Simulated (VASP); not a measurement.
# MgI2 (P-3m1) in VASP: relaxation of the atoms with r2SCAN

Aim: the relaxation of the atoms of MgI2 with r2SCAN.

Program: VASP 6.6.1. These are calculated values, not measurements. Logs are shortened: lines on timing, memory, paths and dates and some standing lists are left out, and cuts for length are marked.

### Step 1. The cell of the first run

The structure is trigonal, space group P-3m1 (No. 164). Conventional cell: a = 4.270 Å, b = 4.270 Å, c = 7.312 Å, α = 90.00°, β = 90.00°, γ = 120.00°. Mg (site symmetry -3m) has 6 I at 2.99 Å within 3.9 Å. I (site symmetry 3m) has 3 Mg at 2.99 Å within 3.9 Å.

### Step 2. Relaxation of the atoms, r2SCAN

The input, POSCAR:

```
MgI2
1.0
    4.2703127000      0.0000000000      0.0000000000
   -2.1351563500      3.6981992800      0.0000000000
    0.0000000000      0.0000000000      7.3118320200
Mg I
1 2
Direct
    0.0000000000      0.0000000000      0.0000000000
    0.3333333300      0.6666666700      0.2322772900
    0.6666666700      0.3333333300      0.7677227100
```

The input, INCAR.step1:

```
  PREC = Accurate
  ENCUT = 580
  ISMEAR = -1
  SIGMA = 0.02
  LREAL = F
  LASPH = T
  NELM = 120
  GGA = PE
  ALGO = Normal
  EDIFF = 1E-5
  LWAVE = T
  LCHARG = F
  GGA_COMPAT = F
  IBRION = 2
  EDIFFG = -0.01
  NELMIN = 4
  NSW = 100
  KPAR = 4
```

The input, INCAR.step2:

```
  PREC = Accurate
  ENCUT = 580
  EDIFF = 1E-7
  ISMEAR = -1
  SIGMA = 0.02
  LREAL = F
  LASPH = T
  NELM = 120
  ALGO = Normal
  ISIF = 2
  LWAVE = F
  LCHARG = F
  METAGGA = R2SCAN
  LMIXTAU = T
  IBRION = 2
  NSW = 50
  EDIFFG = -0.01
  ISTART = 1
  GGA_COMPAT = F
  NELMIN = 4
  KPAR = 4
```

The input, KPOINTS:

```
Automatic mesh
0
Gamma
  12 12 4
```

Potentials or basis: VASP PAW PBE potentials, release 64 (Mg, I).

On the command line:

```sh
$ cat potpaw_PBE.64/Mg/POTCAR potpaw_PBE.64/I/POTCAR > POTCAR
$ cp INCAR.step1 INCAR
$ mpirun -np 4 vasp_std > vasp.out
$ cp INCAR.step2 INCAR
$ mpirun -np 4 vasp_std > vasp.out
```

OUTCAR:

```text
PREC = Accurate
   ENCUT = 580
   EDIFF = 1E-7
   ISMEAR = -1
   LREAL = F
   LASPH = T
   NELM = 120
   ISIF = 2
   METAGGA = R2SCAN
   IBRION = 2
   NSW = 50
   EDIFFG = -0.01
   ISTART = 1
   NELMIN = 4

 ion  position               nearest neighbor table
   1  0.000  0.000  0.000-   2 2.99   3 2.99   2 2.99   3 2.99   3 2.99   2 2.99
   2  0.333  0.667  0.232-   1 2.99   1 2.99   1 2.99
   3  0.667  0.333  0.768-   1 2.99   1 2.99   1 2.99

  LATTYP: Found a hexagonal cell.
 ALAT       =     4.2703127000
 C/A-ratio  =     1.7122474474

  Lattice vectors:

 A1 = (   4.2703127000,   0.0000000000,   0.0000000000)
 A2 = (  -2.1351563500,   3.6981992800,   0.0000000000)
 A3 = (   0.0000000000,   0.0000000000,   7.3118320200)

Analysis of symmetry for initial positions (statically):
=====================================================================
 Subroutine PRICEL returns:
 Original cell was already a primitive cell.

 Routine SETGRP: Setting up the symmetry group for a
 hexagonal supercell.

 Subroutine GETGRP returns: Found 12 space group operations
 (whereof 12 operations were pure point group operations)
 out of a pool of 24 trial point group operations.

The static configuration has the point symmetry D_3d.

Analysis of symmetry for dynamics (positions and initial velocities):
=====================================================================
 Subroutine PRICEL returns:
 Original cell was already a primitive cell.

 Routine SETGRP: Setting up the symmetry group for a
 hexagonal supercell.

 Subroutine GETGRP returns: Found 12 space group operations
 (whereof 12 operations were pure point group operations)
 out of a pool of 24 trial point group operations.

The dynamic configuration has the point symmetry D_3d.

 Subroutine INISYM returns: Found 12 space group operations
 (whereof 12 operations are pure point group operations),
 and found     1 'primitive' translations

----------------------------------------------------------------------------------------

                                     Primitive cell

  volume of cell :     115.4719

  direct lattice vectors                    reciprocal lattice vectors
     4.270312700  0.000000000  0.000000000     0.234174888  0.135200935  0.000000000
    -2.135156350  3.698199280  0.000000000     0.000000000  0.270401870  0.000000000
     0.000000000  0.000000000  7.311832020     0.000000000  0.000000000  0.136764630

  length of vectors
     4.270312700  4.270312700  7.311832020     0.270401870  0.270401870  0.136764630

  position of ions in fractional coordinates (direct lattice)
     0.000000000  0.000000000  0.000000000
     0.333333330  0.666666670  0.232277290
     0.666666670  0.333333330  0.767722710

  ion indices of the primitive-cell ions
   primitive index   ion index
                 1           1
                 2           2
                 3           3

----------------------------------------------------------------------------------------

 KPOINTS: Automatic mesh

Automatic generation of k-mesh.
 Grid dimensions read from file:
 generate k-points for:   12   12    4

 Generating k-lattice:

  Cartesian coordinates                     Fractional coordinates (reciprocal lattice)
     0.019514574  0.011266745  0.000000000     0.083333333 -0.000000000  0.000000000
     0.000000000  0.022533489  0.000000000     0.000000000  0.083333333  0.000000000
     0.000000000  0.000000000  0.034191157     0.000000000  0.000000000  0.250000000

  Length of vectors
     0.022533489  0.022533489  0.034191157

  Shift w.r.t. Gamma in fractional coordinates (k-lattice)
     0.000000000  0.000000000  0.000000000

 Subroutine IBZKPT returns following result:
 ===========================================

 Found     69 irreducible k-points:

 Following reciprocal coordinates:
            Coordinates               Weight
  0.000000  0.000000  0.000000      1.000000
  0.083333  0.000000  0.000000      6.000000
  0.166667  0.000000  0.000000      6.000000
  0.250000  0.000000  0.000000      6.000000
  0.333333  0.000000  0.000000      6.000000
  0.416667  0.000000  0.000000      6.000000
[... 16 lines left out ...]
  0.166667  0.000000  0.250000      6.000000
  0.000000  0.166667  0.250000      6.000000
 [... further k-points ...]
   k-points           NKPTS =     69   k-points in BZ     NKDIM =     69   number of bands    NBANDS=     12
   number of dos      NEDOS =    301   number of ions     NIONS =      3
   total plane-waves  NPLWV =  77760
   dimension x,y,z NGX =    36 NGY =   36 NGZ =   60
   dimension x,y,z NGXF=    72 NGYF=   72 NGZF=  120
   ions per type =               1   2
   NGX,Y,Z   is equivalent  to a cutoff of  14.02, 14.02, 13.64 a.u.
   NGXF,Y,Z  is equivalent  to a cutoff of  28.03, 28.03, 27.28 a.u.
 SYSTEM =  unknown system
   PREC   = accura    normal or accurate (medium, high low for compatibility)
   ISTART =      1    job   : 0-new  1-cont  2-samecut
   ICHARG =      0    charge: 1-file 2-atom 10-const
   ISPIN  =      1    spin polarized calculation?
   LNONCOLLINEAR =      F non collinear calculations
   LSORBIT =      F    spin-orbit coupling
   LASPH  =      T    aspherical Exc in radial PAW
   ENCUT  =  580.0 eV  42.63 Ry    6.53 a.u.   8.39  8.39 14.36*2*pi/ulx,y,z
   NELM   =    120;   NELMIN=  4; NELMDL=  0     # of ELM steps
   EDIFF  = 0.1E-06   stopping-criterion for ELM
   LREAL  =      F    real-space projection
   EDIFFG = -.1E-01   stopping-criterion for IOM
   NSW    =     50    number of steps for IOM
   IBRION =      2    ionic relax: 0-MD 1-quasi-New 2-CG
   NFREE  =      1    steps in history (QN), initial steepest desc. (CG)
   ISIF   =      2    stress and relaxation
   ISYM   =      2    0-nonsym 1-usesym 2-fastsym
   POTIM  = 0.5000    time-step for ionic-motion
   TEBEG  =    0.0;   TEEND  =   0.0 temperature during run
   PSTRESS=    0.0 pullay stress
   NELECT =      16.0000    total number of electrons
   NUPDOWN=      -1.0000    fix difference up-down
   EMIN   =  10.00;   EMAX   =-10.00  energy-range for DOS
   EFERMI =   0.00;   METHOD = LEGACY
   ISMEAR =    -1;   SIGMA  =   0.02  broadening in eV -4-tet -1-fermi 0-gaus
   EFERMI_NEDOS =   21; number of points for ismear=-14 and -15
   IALGO  =     38    algorithm
   IMIX   =      4    mixing-type and parameters
     AMIX     =   0.40;   BMIX     =  1.00
     AMIX_MAG =   1.60;   BMIX_MAG =  1.00
  volume/ion in A,a.u.               =      38.49       259.75
  Fermi-wavevector in a.u.,A,eV,Ry     =   0.847142  1.600866  9.764210  0.717649
  Thomas-Fermi vector in A             =   1.962601
   LORBIT       =      0    0 simple, 1 ext, 2 COOP (PROOUT), +10 PAW based schemes
   METAGGA = R2SCAN    functional components
   LHFCALC =     F    Hartree Fock is set to
   AEXX    =    0.0000 exact exchange contribution
   IVDW    =     0    specifies the selected vdW correction
   LEPSILON=     F    determine dielectric tensor
   LRPA    =     F    only Hartree local field effects (RPA)
 conjugate gradient relaxation of ions
 non-spin polarized calculation
  energy-cutoff  :      580.00
  volume of cell :      115.47
 maximum number of plane-waves:      3699
 NGX is ok and might be reduce to    36

--------------------------------------- Ionic step        1  -------------------------------------------

 number of electron      15.9999998 magnetization

 Free energy of the ion-electron system (eV)
  ---------------------------------------------------
  ext. energy  EPLUGINS =         0.00000000
  ---------------------------------------------------
  free energy    TOTEN  =       -56.90244104 eV

  energy without entropy =      -56.90244104  energy(sigma->0) =      -56.90244104

------------------------ aborting loop because EDIFF is reached ----------------------------------------

  FORCE on cell =-STRESS in cart. coord.  units (eV):
  Direction    XX          YY          ZZ          XY          YZ          ZX
  --------------------------------------------------------------------------------------
  -------------------------------------------------------------------------------------
  Total       -1.2073061     -1.2073061     -1.0858444     -0.0000000     -0.0000000      0.0000000
  in kB      -16.7514261    -16.7514261    -15.0661393     -0.0000000     -0.0000000      0.0000000
  external PRESSURE =     -16.1896638 kB  Pullay stress =       0.0000000 kB

 VOLUME and BASIS-vectors are now :
 -----------------------------------------------------------------------------
  energy-cutoff  :      580.00
  volume of cell :      115.47
      direct lattice vectors                 reciprocal lattice vectors
     4.270312700  0.000000000  0.000000000     0.234174888  0.135200935  0.000000000
    -2.135156350  3.698199280  0.000000000     0.000000000  0.270401870  0.000000000
     0.000000000  0.000000000  7.311832020     0.000000000  0.000000000  0.136764630
[... 75 lines left out ...]
 POSITION                                       TOTAL-FORCE (eV/Angst)
 -----------------------------------------------------------------------------------
      0.00000      0.00000      0.00000         0.000000      0.000000      0.000000
     -0.00000      2.46547      1.64232         0.000000      0.000000     -0.023093
      2.13516      1.23273      5.66951        -0.000000     -0.000000      0.023093
 -----------------------------------------------------------------------------------
    total drift:                               -0.000000      0.000000      0.000000

  FREE ENERGIE OF THE ION-ELECTRON SYSTEM (eV)
  ---------------------------------------------------
  free  energy   TOTEN  =       -56.9202287573 eV

  energy  without entropy=      -56.9202287573  energy(sigma->0) =      -56.92022876

--------------------------------------- Ionic step        4  -------------------------------------------

 number of electron      15.9999998 magnetization

 Free energy of the ion-electron system (eV)
  ---------------------------------------------------
  ext. energy  EPLUGINS =         0.00000000
  ---------------------------------------------------
  free energy    TOTEN  =       -56.92033722 eV

  energy without entropy =      -56.92033722  energy(sigma->0) =      -56.92033722

 E-fermi :   1.3132     XC(G=0):  -7.9754

 val. band max:        0.8873331769   @ k =   0.0833   0.0000   0.0000
 cond. band min:       5.0762043341   @ k =   0.5000   0.0000   0.2500
 fundamental gap:      4.1888711572
 Fermi energy:         1.3132207337

 k-point     1 :       0.0000    0.0000    0.0000
  band No.  band energies     occupation
      1     -11.1932      2.00000
      2     -10.5566      2.00000
      3      -2.0920      2.00000
      4       0.4664      2.00000
      5       0.4664      2.00000
      6       0.8122      2.00000
      7       0.8122      2.00000
      8       0.8826      2.00000
      9       5.2424      0.00000
     10       6.3181      0.00000
     11       8.0607      0.00000
     12       8.0607      0.00000

 k-point     2 :       0.0833    0.0000    0.0000
  band No.  band energies     occupation
      1     -11.1606      2.00000
      2     -10.5402      2.00000
      3      -2.0529      2.00000
      4       0.1956      2.00000
      5       0.3807      2.00000
      6       0.5975      2.00000
      7       0.8097      2.00000
      8       0.8873      2.00000
      9       5.5135      0.00000
     10       6.5828      0.00000
     11       7.7173      0.00000
     12       8.1832      0.00000
[... 316 lines left out ...]
 k-point    24 :       0.0000    0.1667    0.2500
  band No.  band energies     occupation
      1     -11.0416      2.00000
      2     -10.5299      2.00000
      3      -1.8072      2.00000
      4      -0.3633      2.00000
      5       0.0261      2.00000
      6       0.2147      2.00000
      7       0.6398      2.00000
      8       0.7358      2.00000
      9       6.0442      0.00000
     10       7.1087      0.00000
     11       7.8728      0.00000
     12       8.4412      0.00000

 [... further k-points ...]
[... 5 lines left out ...]
  --------------------------------------------------------------------------------------
  -------------------------------------------------------------------------------------
  Total       -0.8251907     -0.8251907     -0.1554400     -0.0000000      0.0000000     -0.0000000
  in kB      -11.4495581    -11.4495581     -2.1567366     -0.0000000      0.0000000     -0.0000000
  external PRESSURE =      -8.3519510 kB  Pullay stress =       0.0000000 kB

 VOLUME and BASIS-vectors are now :
 -----------------------------------------------------------------------------
  energy-cutoff  :      580.00
  volume of cell :      115.47
      direct lattice vectors                 reciprocal lattice vectors
     4.270312700  0.000000000  0.000000000     0.234174888  0.135200935  0.000000000
    -2.135156350  3.698199280  0.000000000     0.000000000  0.270401870  0.000000000
     0.000000000  0.000000000  7.311832020     0.000000000  0.000000000  0.136764630

 POSITION                                       TOTAL-FORCE (eV/Angst)
 -----------------------------------------------------------------------------------
      0.00000      0.00000      0.00000        -0.000000      0.000000      0.000000
     -0.00000      2.46547      1.63753         0.000000     -0.000000      0.000727
      2.13516      1.23273      5.67430        -0.000000      0.000000     -0.000727
 -----------------------------------------------------------------------------------
    total drift:                               -0.000000      0.000000     -0.000000

  FREE ENERGIE OF THE ION-ELECTRON SYSTEM (eV)
  ---------------------------------------------------
  free  energy   TOTEN  =       -56.9203372196 eV

  energy  without entropy=      -56.9203372196  energy(sigma->0) =      -56.92033722

 reached required accuracy - stopping structural energy minimisation
```

It took 10 min on 4 MPI ranks of Intel Xeon Platinum 8259CL at 2.50GHz (Skylake/Cascade Lake), shared host; peak memory 0.39 GiB.

What came out:

| Item | Value |
| --- | --- |
| Free energy | -56.9203 eV |
| Energy gained by relaxing | 6.0 meV/atom |
| Ionic steps | 4 |
| Pressure after relaxing | -0.8 GPa |
| Band gap on the k mesh | 4.19 eV (least direct gap 4.36 eV) |

The path:
```csv
step,energy change (eV),largest force (eV/Å),pressure (GPa)
1,0.0000,0.2905,-1.62
2,-0.0072,0.2258,-1.45
3,-0.0178,0.0231,-0.90
4,-0.0179,0.0007,-0.84
```

Final structure:
```
Mg I
1.0
     4.27031    0.00000    0.00000
    -2.13516    3.69820    0.00000
     0.00000    0.00000    7.31183
Mg I
1 2
Direct
  0.00000 0.00000 0.00000
  0.33333 0.66667 0.22396
  0.66667 0.33333 0.77604
```

Caveat: the PAW data sets were made with another functional, which shifts forces and pressure a little; spin-orbit coupling is left out, which moves the levels of the heavy elements. A k mesh can miss the band edges.
